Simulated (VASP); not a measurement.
Input of a VASP 6.6.1 run:

The input INCAR:

```
ALGO = Normal
EDIFF = 1E-6
ENCUT = 840
GGA = PE
GGA_COMPAT = F
ISIF = 2
ISMEAR = 0
LASPH = T
LCHARG = F
LREAL = F
LWAVE = F
NBANDS = 33
NELM = 120
PREC = Accurate
SIGMA = 0.15
```

KPOINTS

```
k-points
0
Gamma
  3 3 3
```

Contents of POSCAR:

```
MgF2
1.0
   -3.3948895630      3.3948895630      1.4229408340
    3.3948895630     -3.3948895630      1.4229408340
    3.3948895630      3.3948895630     -1.4229408340
Mg F
2 4
Direct
    0.7500000000      0.2500000000      0.5000000000
    0.0000000000      0.0000000000      0.0000000000
    0.3750000000      0.6250000000      0.7500000000
    0.8750000000      0.6250000000      0.2500000000
    0.3750000000      0.1250000000      0.7500000000
    0.3750000000      0.6250000000      0.2500000000
```

Potentials or basis: VASP PAW PBE potentials, release 64 (Mg_sv, F).

Run with:

```console
$ cat potpaw_PBE.64/Mg_sv/POTCAR potpaw_PBE.64/F/POTCAR > POTCAR
$ mpirun -np 1 vasp_std > vasp.out
```

Problem. What does it give for the band gap on the k mesh?

Solution. 5.34 eV.

Problem. Predict the pressure.

Solution. 0.5 GPa.

Stress tensor (GPa, compression positive):
```
0.67 0.00 0.00
0.00 0.67 0.00
0.00 0.00 0.09
```

Caveat: the k points lie up to 0.80 Å⁻¹ apart.

Time and hardware: the PBE single point behind this (6 atoms in its input) took 50 s (wall time) on one MPI rank of Intel Xeon Platinum 8175M (Skylake/Cascade Lake). The host was shared with other jobs.
